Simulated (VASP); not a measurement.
Mg16HO16 (a cell with a defect), 33 atoms in the cell. The cell holds a defect, 33 atoms: a = 7.369 Å, b = 7.369 Å, c = 7.369 Å, α = 109.47°, β = 109.47°, γ = 109.47°. 

| Property | Result |
| --- | --- |
| Program | VASP 6.6.1 |
| Task | single point |
| Functional | r2SCAN |
| Potentials or basis | VASP PAW PBE potentials, release 64 (Mg, O, H) |
| Cutoff | 580 eV |
| k mesh | 1 × 1 × 1, shifted |
| Occupations | fermi-dirac, width 0.01 eV |
| Spin | no spin polarisation |
| Dipole correction | no |
| Charge | -1 |
| Further INCAR settings | LREAL = Auto; ALGO = Normal; EDIFF = 1e-06; NBANDS = 86; NELECT = 130.0 |

Potentials or basis: VASP PAW PBE potentials, release 64 (Mg, O, H).

Launch:

```sh
$ cat potpaw_PBE.64/Mg/POTCAR potpaw_PBE.64/O/POTCAR potpaw_PBE.64/H/POTCAR > POTCAR
$ cp INCAR.step1 INCAR
$ mpirun -np 1 vasp_std > vasp.out
$ cp INCAR.step2 INCAR
$ mpirun -np 1 vasp_std > vasp.out
```

Hardware: 1 thread of Intel(R) Xeon(R) Processor (Emerald Rapids) (shared host).

Problem. Estimate the wall time of this run.

Solution. It took 5.5 min on 1 thread of Intel(R) Xeon(R) Processor (Emerald Rapids) (shared host), peak memory 0.56 GiB. Counts: k points 1.
